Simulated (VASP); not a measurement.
# Mg3ZrN (P6mm) in VASP: notebook

The runs below take Mg3ZrN through relaxation of cell and atoms, single point, with PBE.

All numbers are computed with VASP 6.6.1; they aren't measurements. Logs are shortened: lines on timing, memory, paths and dates and some standing lists are left out, and cuts for length are marked.

### Step 1. The cell of the first run

Symmetry: P6mm, No. 183, hexagonal system. The conventional cell has a = 3.928 Å, b = 3.928 Å, c = 6.345 Å, α = 90.00°, β = 90.00°, γ = 120.00°. Mg (site symmetry 3m) has 3 Mg at 2.27 Å and 3 Zr at 2.39 Å and 3 N at 2.55 Å within 3.0 Å. Mg (site symmetry 6mm) has 1 N at 1.69 Å within 2.2 Å. Zr (site symmetry 6mm) has 1 N at 1.92 Å and 6 Mg at 2.39 Å within 2.6 Å. Within 2.2 Å of N (site symmetry 6mm) lie 1 Mg at 1.69 Å and 1 Zr at 1.92 Å.

The cell was generated, and may not be a known phase.

### Step 2. Relaxation of cell and atoms, PBE

Input file INCAR:

```
SYSTEM = Mg3ZrN
PREC     = Accurate       ! precision mode
ENCUT    = 600            ! plane-wave cutoff, eV
EDIFF    = 1E-7           ! SCF threshold, eV
ISMEAR   = 0              ! smearing method
SIGMA    = 0.2            ! smearing width, eV
LREAL    = .False.        ! projectors in reciprocal space
LASPH    = .True.         ! aspherical terms in the spheres
NELM     = 120            ! most SCF steps
ALGO     = Normal         ! electronic algorithm
ISIF     = 3              ! what is computed and relaxed
LWAVE    = .False.        ! write WAVECAR
LCHARG   = .False.        ! write CHGCAR
GGA      = PE             ! functional
IBRION   = 2              ! ionic algorithm
NSW      = 36             ! ionic steps
EDIFFG   = -0.08          ! ionic threshold
GGA_COMPAT= .False.      
NELMIN   = 4
```

Input file KPOINTS:

```
regular mesh
0
Gamma
  5 5 3
  0 0 0
```

Input file POSCAR:

```
Mg3ZrN
1.0
    3.9282909100      0.0000000000      0.0000000000
   -1.9641454500      3.4019997200      0.0000000000
    0.0000000000      0.0000000000      6.3452879500
Mg Zr N
3 1 1
Direct
    0.3333333300      0.6666666700      0.8281720600
    0.6666666700      0.3333333300      0.8281720600
    0.0000000000      0.0000000000      0.3771088900
    0.0000000000      0.0000000000      0.9462492000
    0.0000000000      0.0000000000      0.6431036900
```

Potentials or basis: VASP PAW PBE potentials, release 64 (Mg, Zr_sv, N).

The run is started by

```sh
$ cat potpaw_PBE.64/Mg/POTCAR potpaw_PBE.64/Zr_sv/POTCAR potpaw_PBE.64/N/POTCAR > POTCAR
$ mpirun -np 1 vasp_std > vasp.out
```

OUTCAR:

```text
SYSTEM = Mg3ZrN
   PREC = Accurate
   ENCUT = 600
   EDIFF = 1E-7
   ISMEAR = 0
   LREAL = .False.
   LASPH = .True.
   NELM = 120
   ISIF = 3
   GGA = PE
   IBRION = 2
   NSW = 36
   EDIFFG = -0.08
   NELMIN = 4

 ion  position               nearest neighbor table
   1  0.333  0.667  0.828-   2 2.27   2 2.27   2 2.27   4 2.39   4 2.39   4 2.39   5 2.55   5 2.55
                             5 2.55   3 3.65   3 3.65   3 3.65
   2  0.667  0.333  0.828-   1 2.27   1 2.27   1 2.27   4 2.39   4 2.39   4 2.39   5 2.55   5 2.55
                             5 2.55   3 3.65   3 3.65   3 3.65
   3  0.000  0.000  0.377-   5 1.69   4 2.73   4 3.61   1 3.65   2 3.65   1 3.65   2 3.65   2 3.65
                             1 3.65
   4  0.000  0.000  0.946-   5 1.92   2 2.39   1 2.39   1 2.39   2 2.39   2 2.39   1 2.39   3 2.73
                             3 3.61
   5  0.000  0.000  0.643-   3 1.69   4 1.92   1 2.55   2 2.55   1 2.55   2 2.55   2 2.55   1 2.55

  LATTYP: Found a hexagonal cell.
 ALAT       =     3.9282909100
 C/A-ratio  =     1.6152795440

  Lattice vectors:

 A1 = (   3.9282909100,   0.0000000000,   0.0000000000)
 A2 = (  -1.9641454500,   3.4019997200,   0.0000000000)
 A3 = (   0.0000000000,   0.0000000000,   6.3452879500)

Analysis of symmetry for initial positions (statically):
=====================================================================
 Subroutine PRICEL returns:
 Original cell was already a primitive cell.

 Routine SETGRP: Setting up the symmetry group for a
 hexagonal supercell.

 Subroutine GETGRP returns: Found 12 space group operations
 (whereof 12 operations were pure point group operations)
 out of a pool of 24 trial point group operations.

The static configuration has the point symmetry C_6v.

Analysis of symmetry for dynamics (positions and initial velocities):
=====================================================================
 Subroutine PRICEL returns:
 Original cell was already a primitive cell.

 Routine SETGRP: Setting up the symmetry group for a
 hexagonal supercell.

 Subroutine GETGRP returns: Found 12 space group operations
 (whereof 12 operations were pure point group operations)
 out of a pool of 24 trial point group operations.

The dynamic configuration has the point symmetry C_6v.

 Subroutine INISYM returns: Found 12 space group operations
 (whereof 12 operations are pure point group operations),
 and found     1 'primitive' translations

----------------------------------------------------------------------------------------

                                     Primitive cell

  volume of cell :      84.7987

  direct lattice vectors                    reciprocal lattice vectors
     3.928290910  0.000000000  0.000000000     0.254563632  0.146972381  0.000000000
    -1.964145450  3.401999720  0.000000000     0.000000000  0.293944763  0.000000000
     0.000000000  0.000000000  6.345287950     0.000000000  0.000000000  0.157597261

  length of vectors
     3.928290910  3.928290906  6.345287950     0.293944762  0.293944763  0.157597261

  position of ions in fractional coordinates (direct lattice)
     0.333333330  0.666666670  0.828172060
     0.666666670  0.333333330  0.828172060
     0.000000000  0.000000000  0.377108890
     0.000000000  0.000000000  0.946249200
     0.000000000  0.000000000  0.643103690

  ion indices of the primitive-cell ions
   primitive index   ion index
                 1           1
                 2           2
                 3           3
                 4           4
                 5           5

----------------------------------------------------------------------------------------

 KPOINTS: regular mesh

Automatic generation of k-mesh.
 Grid dimensions read from file:
 generate k-points for:    5    5    3

 Generating k-lattice:

  Cartesian coordinates                     Fractional coordinates (reciprocal lattice)
     0.050912726  0.029394476  0.000000000     0.200000000  0.000000000  0.000000000
     0.000000000  0.058788953  0.000000000     0.000000000  0.200000000  0.000000000
     0.000000000  0.000000000  0.052532420     0.000000000  0.000000000  0.333333333

  Length of vectors
     0.058788952  0.058788953  0.052532420

  Shift w.r.t. Gamma in fractional coordinates (k-lattice)
     0.000000000  0.000000000  0.000000000

 Subroutine IBZKPT returns following result:
 ===========================================

 Found     10 irreducible k-points:

 Following reciprocal coordinates:
            Coordinates               Weight
  0.000000  0.000000  0.000000      1.000000
  0.200000 -0.000000  0.000000      6.000000
  0.400000 -0.000000  0.000000      6.000000
  0.200000  0.200000  0.000000      6.000000
  0.400000  0.200000  0.000000      6.000000
  0.000000  0.000000  0.333333      2.000000
  0.200000 -0.000000  0.333333     12.000000
  0.400000 -0.000000  0.333333     12.000000
  0.200000  0.200000  0.333333     12.000000
  0.400000  0.200000  0.333333     12.000000
   k-points           NKPTS =     10   k-points in BZ     NKDIM =     10   number of bands    NBANDS=     15
   number of dos      NEDOS =    301   number of ions     NIONS =      5
   total plane-waves  NPLWV =  55296
   dimension x,y,z NGX =    32 NGY =   32 NGZ =   54
   dimension x,y,z NGXF=    64 NGYF=   64 NGZF=  108
   ions per type =               3   1   1
   NGX,Y,Z   is equivalent  to a cutoff of  13.54, 13.54, 14.15 a.u.
   NGXF,Y,Z  is equivalent  to a cutoff of  27.08, 27.08, 28.30 a.u.
 SYSTEM =  Mg3ZrN
   PREC   = accura    normal or accurate (medium, high low for compatibility)
   ISTART =      0    job   : 0-new  1-cont  2-samecut
   ICHARG =      2    charge: 1-file 2-atom 10-const
   ISPIN  =      1    spin polarized calculation?
   LNONCOLLINEAR =      F non collinear calculations
   LSORBIT =      F    spin-orbit coupling
   LASPH  =      T    aspherical Exc in radial PAW
   ENCUT  =  600.0 eV  44.10 Ry    6.64 a.u.   7.85  7.85 12.67*2*pi/ulx,y,z
   NELM   =    120;   NELMIN=  4; NELMDL= -5     # of ELM steps
   EDIFF  = 0.1E-06   stopping-criterion for ELM
   LREAL  =      F    real-space projection
   EDIFFG = -.8E-01   stopping-criterion for IOM
   NSW    =     36    number of steps for IOM
   IBRION =      2    ionic relax: 0-MD 1-quasi-New 2-CG
   NFREE  =      1    steps in history (QN), initial steepest desc. (CG)
   ISIF   =      3    stress and relaxation
   ISYM   =      2    0-nonsym 1-usesym 2-fastsym
   POTIM  = 0.5000    time-step for ionic-motion
   TEBEG  =    0.0;   TEEND  =   0.0 temperature during run
   PSTRESS=    0.0 pullay stress
   NELECT =      23.0000    total number of electrons
   NUPDOWN=      -1.0000    fix difference up-down
   EMIN   =  10.00;   EMAX   =-10.00  energy-range for DOS
   EFERMI =   0.00;   METHOD = LEGACY
   ISMEAR =     0;   SIGMA  =   0.20  broadening in eV -4-tet -1-fermi 0-gaus
   EFERMI_NEDOS =   21; number of points for ismear=-14 and -15
   IALGO  =     38    algorithm
   IMIX   =      4    mixing-type and parameters
     AMIX     =   0.40;   BMIX     =  1.00
     AMIX_MAG =   1.60;   BMIX_MAG =  1.00
  volume/ion in A,a.u.               =      16.96       114.45
  Fermi-wavevector in a.u.,A,eV,Ry     =   1.059712  2.002565 15.279189  1.122989
  Thomas-Fermi vector in A             =   2.195067
   LORBIT       =      0    0 simple, 1 ext, 2 COOP (PROOUT), +10 PAW based schemes
   GGA     = PE    functional components
   LHFCALC =     F    Hartree Fock is set to
   AEXX    =    0.0000 exact exchange contribution
   IVDW    =     0    specifies the selected vdW correction
   LEPSILON=     F    determine dielectric tensor
   LRPA    =     F    only Hartree local field effects (RPA)
 conjugate gradient relaxation of ions
 non-spin polarized calculation
 Gauss-broadening in eV      SIGMA  =   0.20
  energy-cutoff  :      600.00
  volume of cell :       84.80
 maximum number of plane-waves:      2848
 NGX is ok and might be reduce to    32

--------------------------------------- Ionic step        1  -------------------------------------------

 number of electron      23.0000000 magnetization

 Free energy of the ion-electron system (eV)
  ---------------------------------------------------
  ext. energy  EPLUGINS =         0.00000000
  ---------------------------------------------------
  free energy    TOTEN  =       -11.49161706 eV

  energy without entropy =      -11.41061332  energy(sigma->0) =      -11.45111519

 E-fermi :   5.6165     XC(G=0):  -9.5134

 val. band max:        5.6008210426   @ k =   0.4000  -0.0000   0.0000
 cond. band min:       5.6688511348   @ k =   0.2000   0.2000   0.0000
 fundamental gap:      0.0680300922
 Fermi energy:         5.6165059767

 k-point     1 :       0.0000    0.0000    0.0000
  band No.  band energies     occupation
      1     -43.0175      2.00000
      2     -21.7545      2.00000
      3     -21.3533      2.00000
      4     -21.3533      2.00000
      5      -9.5564      2.00000
      6      -0.5976      2.00000
      7       0.7655      2.00000
      8       1.0784      2.00000
      9       1.0784      2.00000
     10       2.8641      2.00000
     11       3.6578      2.00000
     12       3.6578      2.00000
     13       5.1485      1.99906
     14       7.3957      0.00000
     15       7.3957      0.00000
[... 270 lines left out ...]
  FREE ENERGIE OF THE ION-ELECTRON SYSTEM (eV)
  ---------------------------------------------------
  free  energy   TOTEN  =       -17.6595837843 eV

  energy  without entropy=      -17.6158344334  energy(sigma->0) =      -17.63770911

[... ionic steps 4 to 10 ...]

--------------------------------------- Ionic step       11  -------------------------------------------

 number of electron      22.9999999 magnetization

------------------------ aborting loop because EDIFF is reached ----------------------------------------

  FORCE on cell =-STRESS in cart. coord.  units (eV):
  Direction    XX          YY          ZZ          XY          YZ          ZX
  --------------------------------------------------------------------------------------
  -------------------------------------------------------------------------------------
  Total       -0.0348881     -0.0348881      0.4103062     -0.0000000     -0.0000000      0.0000000
  in kB       -0.3647654     -0.3647654      4.2898747     -0.0000000     -0.0000000      0.0000000
  external PRESSURE =       1.1867813 kB  Pullay stress =       0.0000000 kB
[... 63 lines left out ...]
  energy  without entropy=      -19.1695401307  energy(sigma->0) =      -19.18518662

--------------------------------------- Ionic step       13  -------------------------------------------

 number of electron      22.9999997 magnetization

 Free energy of the ion-electron system (eV)
  ---------------------------------------------------
  ext. energy  EPLUGINS =         0.00000000
  ---------------------------------------------------
  free energy    TOTEN  =       -19.20589705 eV

  energy without entropy =      -19.17544918  energy(sigma->0) =      -19.19067311

 E-fermi :   1.7618     XC(G=0):  -7.4426

 val. band max:        1.7015442540   @ k =   0.4000   0.2000   0.3333
 cond. band min:       1.8959590704   @ k =   0.2000  -0.0000   0.0000
 fundamental gap:      0.1944148164
 Fermi energy:         1.7618115169

 k-point     1 :       0.0000    0.0000    0.0000
  band No.  band energies     occupation
      1     -47.3445      2.00000
      2     -25.6990      2.00000
      3     -25.4134      2.00000
      4     -25.4134      2.00000
      5     -11.6616      2.00000
      6      -2.9805      2.00000
      7      -1.9541      2.00000
      8      -1.5552      2.00000
      9      -1.5552      2.00000
     10       0.0321      2.00000
     11       1.0416      2.00000
     12       1.0416      2.00000
     13       1.4086      1.98750
     14       3.9005      0.00000
     15       3.9005      0.00000
[... 192 lines left out ...]
  FREE ENERGIE OF THE ION-ELECTRON SYSTEM (eV)
  ---------------------------------------------------
  free  energy   TOTEN  =       -19.2058970472 eV

  energy  without entropy=      -19.1754491806  energy(sigma->0) =      -19.19067311

 reached required accuracy - stopping structural energy minimisation
```

Wall time 5.4 min (1 thread of Intel Xeon (Emerald Rapids), shared host); peak memory 0.24 GiB.

Results:

| Property | Result |
| --- | --- |
| Free energy | -19.2059 eV |
| Relaxed volume | 30.49 Å³/atom |
| Relaxed cell | a = 4.953 Å, b = 4.953 Å, c = 7.177 Å, α = 90.00°, β = 90.00°, γ = 120.00° |
| Space group after relaxing (to 0.1 Å) | P6mm (No. 183) |
| Energy gained by relaxing | 1542.9 meV/atom |
| Ionic steps | 13 |
| Pressure after relaxing | 0.0 GPa |
| Largest force after relaxing | 0.075 eV/Å |
| Band gap on the k mesh | zero (an odd number of electrons rules out a gap without spin polarisation) |

Forces on the atoms (eV/Å):
```
Mg   0.000  0.000  0.075
Mg   0.000  0.000  0.075
Mg   0.000  0.000 -0.027
Zr   0.000  0.000 -0.060
N    0.000  0.000 -0.064
```

Step by step:
```tsv
step	energy change (eV)	largest force (eV/Å)	pressure (GPa)	volume (Å³)
1	0.0000	6.3967	50.83	84.80
2	-4.6676	6.7044	-5.51	169.37
3	-6.1680	3.8272	2.56	127.02
4	-6.1654	4.0522	1.87	128.90
5	-7.2948	1.8372	1.34	140.77
6	-7.3582	2.5431	1.87	144.27
7	-7.6096	1.3337	-1.96	156.28
8	-7.6097	1.2774	-1.87	155.91
9	-7.6523	1.1273	0.24	156.64
10	-7.7020	0.3303	-0.78	156.37
11	-7.7073	0.6646	0.12	153.24
12	-7.7092	0.3952	-0.20	154.29
13	-7.7143	0.0751	0.02	152.47
```

Final structure:
```
Mg Zr N
1.0
     4.95290    0.00000    0.00000
    -2.47645    4.28934    0.00000
     0.00000    0.00000    7.17671
Mg Zr N
3 1 1
Direct
  0.33333 0.66667 0.80358
  0.66667 0.33333 0.80358
  0.00000 0.00000 0.39711
  0.00000 0.00000 0.94179
  0.00000 0.00000 0.67674
```

Caveat: the k points lie up to 0.29 Å⁻¹ apart in the final cell, too coarse for converged energies and pressures of a metal; the volume moved by over 15 % at a fixed basis, so the end points are rough; the relaxation stopped at a loose force limit of 0.08 eV/Å, so its end isn't a converged minimum.

### Step 3. Single point, PBE

This run uses another cell than the first one, of 31.78 Å³/atom.

Input file INCAR:

```
  PREC = Accurate
  ENCUT = 600
  EDIFF = 1E-6
  ISMEAR = 0
  SIGMA = 0.2
  LREAL = False
  LASPH = True
  NELM = 120
  ALGO = Normal
  ISIF = 2
  LWAVE = False
  LCHARG = False
  GGA = PE
  NBANDS = 20
  GGA_COMPAT = False
```

Input file KPOINTS:

```
Automatic mesh
0
Gamma
  5 5 3
```

Input file POSCAR:

```
Mg3ZrN
1.0
    5.0735984709     -0.0000000037      0.0000000000
   -2.5367992322      4.3938651663      0.0000000000
    0.0000000000      0.0000000000      7.1284765558
Mg Zr N
3 1 1
Direct
    0.3333333333      0.6666666667      0.8229403316
    0.6666666667      0.3333333333      0.8229403316
    0.0000000000      0.0000000000      0.3836025616
    0.0000000000      0.0000000000      0.9288386815
    0.0000000000      0.0000000000      0.6644839937
```

Potentials or basis: VASP PAW PBE potentials, release 64 (Mg, Zr_sv, N).

The run is started by

```sh
$ cat potpaw_PBE.64/Mg/POTCAR potpaw_PBE.64/Zr_sv/POTCAR potpaw_PBE.64/N/POTCAR > POTCAR
$ mpirun -np 1 vasp_std > vasp.out
```

Wall time 1.7 min (1 thread of Intel Xeon 8481C, shared host); peak memory 0.33 GiB.

It converged, with:

- Free energy: -19.3190 eV
- Pressure: 0.4 GPa
- Largest force: 0.086 eV/Å
- Band gap on the k mesh: zero (an odd number of electrons rules out a gap without spin polarisation)

Forces on the atoms (eV/Å):
```
Mg   0.000  0.000  0.007
Mg   0.000  0.000  0.007
Mg   0.000  0.000  0.016
Zr   0.000  0.000  0.056
N    0.000  0.000 -0.086
```

Stress tensor (GPa, compression positive):
```
0.56 0.00 0.00
0.00 0.56 0.00
0.00 0.00 0.16
```

Levels at points of the mesh, in eV from the Fermi level:
| k point | band 9 | band 10 | band 11 | band 12 | band 13 | band 14 |
| --- | --- | --- | --- | --- | --- | --- |
| (0.00, 0.00, 0.00) | -2.97 | -1.57 | -0.75 | -0.75 | 0.06 | 2.21 |

The gap in the log of VASP goes by the Fermi energy; the results here count the filled bands.